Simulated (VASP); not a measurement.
# MgO (Fm-3m) in VASP: single point with PBE+D3(BJ)

Aim: the single point of MgO with PBE+D3(BJ).

All numbers are computed with VASP 6.6.1; they aren't measurements. Logs are shortened: lines on timing, memory, paths and dates and some standing lists are left out, and cuts for length are marked.

## (1) The cell of the first run

Symmetry: Fm-3m, No. 225, cubic system. The conventional cell has a = 4.208 Å, b = 4.208 Å, c = 4.208 Å, α = 90.00°, β = 90.00°, γ = 90.00°. Within 2.8 Å of Mg (site symmetry m-3m) lie 6 O at 2.10 Å. Within 2.8 Å of O (site symmetry m-3m) lie 6 Mg at 2.10 Å.

## (2) Single point, PBE+D3(BJ)

File INCAR:

```
ALGO     = Normal         # electronic algorithm
EDIFF    = 1E-6           # SCF threshold, eV
ENCUT    = 840            # plane-wave cutoff, eV
GGA      = PE             # functional
GGA_COMPAT= False        
ISIF     = 2              # what is computed and relaxed
ISMEAR   = 0              # smearing method
IVDW     = 12             # dispersion correction
LASPH    = True           # aspherical terms in the spheres
LCHARG   = False          # write CHGCAR
LREAL    = False          # projectors in reciprocal space
LWAVE    = False          # write WAVECAR
NBANDS   = 15             # bands
NELM     = 120            # most SCF steps
PREC     = Accurate       # precision mode
SIGMA    = 0.01           # smearing width, eV
```

File KPOINTS:

```
k-points
0
Gamma
  5 5 5
```

File POSCAR:

```
MgO
1.0
    0.0000000000      2.1039479726      2.1039479726
    2.1039479726      0.0000000000      2.1039479726
    2.1039479726      2.1039479726      0.0000000000
Mg O
1 1
Direct
    0.0000000000      0.0000000000      0.0000000000
    0.5000000000      0.5000000000      0.5000000000
```

Potentials or basis: VASP PAW PBE potentials, release 64 (Mg_sv, O).

Started as:

```console
$ cat potpaw_PBE.64/Mg_sv/POTCAR potpaw_PBE.64/O/POTCAR > POTCAR
$ mpirun -np 1 vasp_std > vasp.out
```

OUTCAR:

```text
EDIFF = 1E-6
   ENCUT = 840
   GGA = PE
   ISIF = 2
   ISMEAR = 0
   IVDW = 12
   LASPH = True
   LREAL = False
   NELM = 120
   PREC = Accurate
 IVDW          = 12

 ion  position               nearest neighbor table
   1  0.000  0.000  0.000-   2 2.10   2 2.10   2 2.10   2 2.10   2 2.10   2 2.10
   2  0.500  0.500  0.500-   1 2.10   1 2.10   1 2.10   1 2.10   1 2.10   1 2.10

  LATTYP: Found a face centered cubic cell.
 ALAT       =     4.2078959452

  Lattice vectors:

 A1 = (   0.0000000000,   2.1039479726,   2.1039479726)
 A2 = (   2.1039479726,   0.0000000000,   2.1039479726)
 A3 = (   2.1039479726,   2.1039479726,   0.0000000000)

Analysis of symmetry for initial positions (statically):
=====================================================================
 Subroutine PRICEL returns:
 Original cell was already a primitive cell.

 Routine SETGRP: Setting up the symmetry group for a
 face centered cubic supercell.

 Subroutine GETGRP returns: Found 48 space group operations
 (whereof 48 operations were pure point group operations)
 out of a pool of 48 trial point group operations.

The static configuration has the point symmetry O_h .

Analysis of symmetry for dynamics (positions and initial velocities):
=====================================================================
 Subroutine PRICEL returns:
 Original cell was already a primitive cell.

 Routine SETGRP: Setting up the symmetry group for a
 face centered cubic supercell.

 Subroutine GETGRP returns: Found 48 space group operations
 (whereof 48 operations were pure point group operations)
 out of a pool of 48 trial point group operations.

The dynamic configuration has the point symmetry O_h .

 Subroutine INISYM returns: Found 48 space group operations
 (whereof 48 operations are pure point group operations),
 and found     1 'primitive' translations

----------------------------------------------------------------------------------------

                                     Primitive cell

  volume of cell :      18.6267

  direct lattice vectors                    reciprocal lattice vectors
     0.000000000  2.103947973  2.103947973    -0.237648462  0.237648462  0.237648462
     2.103947973  0.000000000  2.103947973     0.237648462 -0.237648462  0.237648462
     2.103947973  2.103947973  0.000000000     0.237648462  0.237648462 -0.237648462

  length of vectors
     2.975431757  2.975431757  2.975431757     0.411619211  0.411619211  0.411619211

  position of ions in fractional coordinates (direct lattice)
     0.000000000  0.000000000  0.000000000
     0.500000000  0.500000000  0.500000000

  ion indices of the primitive-cell ions
   primitive index   ion index
                 1           1
                 2           2

----------------------------------------------------------------------------------------

 KPOINTS: k-points

Automatic generation of k-mesh.
 Grid dimensions read from file:
 generate k-points for:    5    5    5

 Generating k-lattice:

  Cartesian coordinates                     Fractional coordinates (reciprocal lattice)
    -0.047529692  0.047529692  0.047529692     0.200000000  0.000000000  0.000000000
     0.047529692 -0.047529692  0.047529692     0.000000000  0.200000000  0.000000000
     0.047529692  0.047529692 -0.047529692     0.000000000  0.000000000  0.200000000

  Length of vectors
     0.082323842  0.082323842  0.082323842

  Shift w.r.t. Gamma in fractional coordinates (k-lattice)
     0.000000000  0.000000000  0.000000000

 Subroutine IBZKPT returns following result:
 ===========================================

 Found     10 irreducible k-points:

 Following reciprocal coordinates:
            Coordinates               Weight
  0.000000  0.000000  0.000000      1.000000
  0.200000  0.000000  0.000000      8.000000
  0.400000  0.000000  0.000000      8.000000
  0.200000  0.200000  0.000000      6.000000
  0.400000  0.200000  0.000000     24.000000
 -0.400000  0.200000  0.000000     24.000000
 -0.200000  0.200000  0.000000     12.000000
  0.400000  0.400000  0.000000      6.000000
 -0.400000  0.400000  0.000000     12.000000
 -0.400000  0.400000  0.200000     24.000000
   k-points           NKPTS =     10   k-points in BZ     NKDIM =     10   number of bands    NBANDS=     15
   number of dos      NEDOS =    301   number of ions     NIONS =      2
   total plane-waves  NPLWV =  21952
   dimension x,y,z NGX =    28 NGY =   28 NGZ =   28
   dimension x,y,z NGXF=    56 NGYF=   56 NGZF=   56
   ions per type =               1   1
   NGX,Y,Z   is equivalent  to a cutoff of  15.64, 15.64, 15.64 a.u.
   NGXF,Y,Z  is equivalent  to a cutoff of  31.29, 31.29, 31.29 a.u.
 SYSTEM =  unknown system
   PREC   = accura    normal or accurate (medium, high low for compatibility)
   ISTART =      0    job   : 0-new  1-cont  2-samecut
   ICHARG =      2    charge: 1-file 2-atom 10-const
   ISPIN  =      1    spin polarized calculation?
   LNONCOLLINEAR =      F non collinear calculations
   LSORBIT =      F    spin-orbit coupling
   LASPH  =      T    aspherical Exc in radial PAW
   ENCUT  =  840.0 eV  61.74 Ry    7.86 a.u.   7.03  7.03  7.03*2*pi/ulx,y,z
   NELM   =    120;   NELMIN=  2; NELMDL= -5     # of ELM steps
   EDIFF  = 0.1E-05   stopping-criterion for ELM
   LREAL  =      F    real-space projection
   EDIFFG = 0.1E-04   stopping-criterion for IOM
   NSW    =      0    number of steps for IOM
   IBRION =     -1    ionic relax: 0-MD 1-quasi-New 2-CG
   NFREE  =      0    steps in history (QN), initial steepest desc. (CG)
   ISIF   =      2    stress and relaxation
   ISYM   =      2    0-nonsym 1-usesym 2-fastsym
   POTIM  = 0.5000    time-step for ionic-motion
   TEBEG  =    0.0;   TEEND  =   0.0 temperature during run
   PSTRESS=    0.0 pullay stress
   NELECT =      16.0000    total number of electrons
   NUPDOWN=      -1.0000    fix difference up-down
   EMIN   =  10.00;   EMAX   =-10.00  energy-range for DOS
   EFERMI =   0.00;   METHOD = LEGACY
   ISMEAR =     0;   SIGMA  =   0.01  broadening in eV -4-tet -1-fermi 0-gaus
   EFERMI_NEDOS =   21; number of points for ismear=-14 and -15
   IALGO  =     38    algorithm
   IMIX   =      4    mixing-type and parameters
     AMIX     =   0.40;   BMIX     =  1.00
     AMIX_MAG =   1.60;   BMIX_MAG =  1.00
  volume/ion in A,a.u.               =       9.31        62.85
  Fermi-wavevector in a.u.,A,eV,Ry     =   1.556216  2.940822 32.950695  2.421808
  Thomas-Fermi vector in A             =   2.660044
   LORBIT       =      0    0 simple, 1 ext, 2 COOP (PROOUT), +10 PAW based schemes
   GGA     = PE    functional components
   LHFCALC =     F    Hartree Fock is set to
   AEXX    =    0.0000 exact exchange contribution
   IVDW    =    12    specifies the selected vdW correction
   LEPSILON=     F    determine dielectric tensor
   LRPA    =     F    only Hartree local field effects (RPA)
 non-spin polarized calculation
 Gauss-broadening in eV      SIGMA  =   0.01
  energy-cutoff  :      840.00
  volume of cell :       18.63
 maximum number of plane-waves:      1038
   NGX = 13   NGY = 13   NGZ = 13

 number of electron      15.9999994 magnetization

 Free energy of the ion-electron system (eV)
  ---------------------------------------------------
  ext. energy  EPLUGINS =         0.00000000
  ---------------------------------------------------
  free energy    TOTEN  =       -11.87069295 eV

  energy without entropy =      -11.87069295  energy(sigma->0) =      -11.87069295

 E-fermi :   3.0701     XC(G=0): -11.4054

 val. band max:        2.9400199302   @ k =   0.0000   0.0000   0.0000
 cond. band min:       7.7071264561   @ k =   0.0000   0.0000   0.0000
 fundamental gap:      4.7671065259
 Fermi energy:         3.0701001128

 k-point     1 :       0.0000    0.0000    0.0000
  band No.  band energies     occupation
      1     -69.3215      2.00000
      2     -36.0463      2.00000
      3     -36.0463      2.00000
      4     -36.0463      2.00000
      5     -14.3238      2.00000
      6       2.9400      2.00000
      7       2.9400      2.00000
      8       2.9400      2.00000
      9       7.7071      0.00000
     10      18.7603      0.00000
     11      18.7603      0.00000
     12      18.7603      0.00000
     13      22.6816      0.00000
     14      24.4653      0.00000
     15      24.4653      0.00000

 k-point     2 :       0.2000    0.0000    0.0000
  band No.  band energies     occupation
      1     -69.3190      2.00000
      2     -36.0771      2.00000
      3     -36.0496      2.00000
      4     -36.0496      2.00000
      5     -13.9149      2.00000
      6       0.9671      2.00000
      7       2.6993      2.00000
      8       2.6993      2.00000
      9       9.5298      0.00000
     10      15.9992      0.00000
     11      19.4923      0.00000
     12      19.4923      0.00000
     13      23.0628      0.00000
     14      23.0628      0.00000
     15      25.2972      0.00000

 k-point     3 :       0.4000    0.0000    0.0000
  band No.  band energies     occupation
      1     -69.3144      2.00000
      2     -36.1261      2.00000
      3     -36.0547      2.00000
      4     -36.0547      2.00000
      5     -13.1503      2.00000
      6      -1.3251      2.00000
      7       2.3396      2.00000
      8       2.3396      2.00000
      9      10.8152      0.00000
     10      15.4187      0.00000
     11      19.4115      0.00000
     12      19.4115      0.00000
     13      24.1370      0.00000
     14      24.7502      0.00000
     15      24.7502      0.00000

 k-point     4 :       0.2000    0.2000    0.0000
  band No.  band energies     occupation
      1     -69.3180      2.00000
      2     -36.0745      2.00000
      3     -36.0566      2.00000
      4     -36.0566      2.00000
      5     -13.7984      2.00000
      6       0.9137      2.00000
      7       2.4157      2.00000
      8       2.4157      2.00000
      9      10.1901      0.00000
     10      14.9998      0.00000
     11      19.7544      0.00000
     12      19.9539      0.00000
     13      19.9539      0.00000
     14      25.6829      0.00000
     15      29.1454      0.00000

 k-point     5 :       0.4000    0.2000    0.0000
  band No.  band energies     occupation
      1     -69.3139      2.00000
      2     -36.1093      2.00000
      3     -36.0656      2.00000
      4     -36.0629      2.00000
      5     -13.1801      2.00000
      6      -0.6054      2.00000
      7       1.6965      2.00000
      8       2.0669      2.00000
      9      11.9790      0.00000
     10      14.2760      0.00000
     11      17.3699      0.00000
     12      20.3940      0.00000
     13      21.6774      0.00000
     14      26.5852      0.00000
     15      28.7113      0.00000

 k-point     6 :      -0.4000    0.2000    0.0000
  band No.  band energies     occupation
      1     -69.3123      2.00000
      2     -36.1212      2.00000
      3     -36.0763      2.00000
      4     -36.0597      2.00000
      5     -12.8960      2.00000
      6      -1.1072      2.00000
      7       1.0471      2.00000
      8       2.1081      2.00000
      9      12.3955      0.00000
     10      15.2466      0.00000
     11      16.7143      0.00000
     12      20.1569      0.00000
     13      23.1802      0.00000
     14      25.3535      0.00000
     15      28.0984      0.00000

 k-point     7 :      -0.2000    0.2000    0.0000
  band No.  band energies     occupation
      1     -69.3155      2.00000
      2     -36.0995      2.00000
      3     -36.0685      2.00000
      4     -36.0515      2.00000
      5     -13.3963      2.00000
      6      -0.1606      2.00000
      7       1.6064      2.00000
      8       2.4917      2.00000
      9      11.4226      0.00000
     10      14.8655      0.00000
     11      18.1106      0.00000
     12      20.7940      0.00000
     13      21.4425      0.00000
     14      24.3476      0.00000
     15      27.8660      0.00000

 k-point     8 :       0.4000    0.4000    0.0000
  band No.  band energies     occupation
      1     -69.3117      2.00000
      2     -36.1147      2.00000
      3     -36.0730      2.00000
      4     -36.0730      2.00000
      5     -12.9332      2.00000
      6      -0.9013      2.00000
      7       1.7042      2.00000
      8       1.7042      2.00000
      9      12.3969      0.00000
     10      12.8279      0.00000
     11      16.2141      0.00000
     12      21.6847      0.00000
     13      21.6847      0.00000
     14      28.8368      0.00000
     15      29.0267      0.00000

 k-point     9 :      -0.4000    0.4000    0.0000
  band No.  band energies     occupation
      1     -69.3107      2.00000
      2     -36.1124      2.00000
      3     -36.0893      2.00000
      4     -36.0711      2.00000
      5     -12.7552      2.00000
      6      -0.7470      2.00000
      7       0.6022      2.00000
      8       1.7264      2.00000
      9      12.8261      0.00000
     10      14.2435      0.00000
     11      15.6853      0.00000
     12      21.2911      0.00000
     13      21.3641      0.00000
     14      29.3600      0.00000
     15      29.7155      0.00000

 k-point    10 :      -0.4000    0.4000    0.2000
  band No.  band energies     occupation
      1     -69.3113      2.00000
      2     -36.1084      2.00000
      3     -36.0880      2.00000
      4     -36.0705      2.00000
      5     -12.8133      2.00000
      6      -0.5442      2.00000
      7       0.5711      2.00000
      8       1.5560      2.00000
      9      14.0465      0.00000
     10      14.1054      0.00000
     11      15.6721      0.00000
     12      19.5046      0.00000
     13      23.5102      0.00000
     14      25.6299      0.00000
     15      30.4602      0.00000

------------------------ aborting loop because EDIFF is reached ----------------------------------------

 Edisp (eV)   -0.58801

 E8    (eV) :    -0.2303

  FORCE on cell =-STRESS in cart. coord.  units (eV):
  Direction    XX          YY          ZZ          XY          YZ          ZX
  --------------------------------------------------------------------------------------
  -------------------------------------------------------------------------------------
  Total       0.00846     0.00846     0.00846     0.00000    -0.00000     0.00000
  in kB       0.72782     0.72782     0.72782     0.00000    -0.00000     0.00000
  external pressure =        0.73 kB  Pullay stress =        0.00 kB

 VOLUME and BASIS-vectors are now :
 -----------------------------------------------------------------------------
  energy-cutoff  :      840.00
  volume of cell :       18.63
      direct lattice vectors                 reciprocal lattice vectors
     0.000000000  2.103947973  2.103947973    -0.237648462  0.237648462  0.237648462
     2.103947973  0.000000000  2.103947973     0.237648462 -0.237648462  0.237648462
     2.103947973  2.103947973  0.000000000     0.237648462  0.237648462 -0.237648462

 POSITION                                       TOTAL-FORCE (eV/Angst)
 -----------------------------------------------------------------------------------
      0.00000      0.00000      0.00000         0.000000      0.000000      0.000000
      2.10395      2.10395      2.10395        -0.000000      0.000000     -0.000000
 -----------------------------------------------------------------------------------
    total drift:                                0.000000      0.000000      0.000000

  FREE ENERGIE OF THE ION-ELECTRON SYSTEM (eV)
  ---------------------------------------------------
  free  energy   TOTEN  =       -12.4587030445 eV

  energy  without entropy=      -12.4587030445  energy(sigma->0) =      -12.45870304
```

Run time: 3.3 s. Hardware: 1 thread of Intel Xeon 6975P-C (Granite Rapids), shared host; peak memory 0.16 GiB.

Results:

| Item | Value |
| --- | --- |
| Free energy | -12.4587 eV |
| Pressure | 0.1 GPa |
| Band gap on the k mesh | 4.77 eV |
| Dispersion energy per atom | -0.294 eV |

Caveat: the k points lie up to 0.52 Å⁻¹ apart. A hybrid or GW would open this gap; PBE tends to underestimate it.
